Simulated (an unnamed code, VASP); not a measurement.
# Ge: VASP beside the unnamed code

```xyz
2
Lattice="0.0000 2.7123 3.0075 2.7123 0.0000 3.0075 2.7123 2.7123 0.0000" Properties=species:S:1:pos:R:3 pbc="T T T"
Ge    2.6807    2.7123    3.0075
Ge    4.1002    4.0685    4.5112
```

Change from the starting cell: mode 4 frozen in at -0.033 Å, strain +e along z and -e/2 along x and y +0.0700.

Alike in both runs: task single point; functional LDA; k mesh 14 × 14 × 14; occupations gaussian, width 0.15 eV; no spin polarisation.

|  | VASP | unnamed code |
| --- | --- | --- |
| version | VASP 6.6.1 | unnamed code |
| potentials or method | VASP PAW LDA potentials, release 64 (Ge_d) | scalar-relativistic, plane waves, PAW |
| plane-wave cutoff (eV) | 520 | 420 |
| valence electrons in the cell | 28 | 28 |

|  | VASP | unnamed code | unnamed code less VASP |
| --- | --- | --- | --- |
| gap on the k mesh at the Fermi level (eV) | none | none | - |
| pressure (GPa) | 0.7 | 0.4 | -0.22 |
| traceless stress, the component that is largest in VASP (GPa) | -5.71 | -5.71 | +0.004 |
| rms of the force components (eV/Å) | 0.396 | 0.392 | -0.0035 |

The unnamed code warns that its potentials were made for another functional, while VASP's fit it. LDA's correlation is that of Perdew and Zunger in VASP and of Perdew and Wang (1992) in the unnamed code. Atom by atom the forces differ by 0.004 eV/Å (rms over components). A gap of «none» marks a metal or a gap that the smearing closes.

Run times:

- unnamed code: 12 s of wall time on 1 thread of an AMD EPYC 9R45 (Zen 5), started by `dft run input.yaml --threads 1 --pin off --max-ram 2048MiB --backend cpu --events-out ev --progress --plain --runs-dir out`.

Each time is that of a single run on a host shared with other jobs, which can slow it. A time includes anything else that the run computed. The unnamed code was a development build.
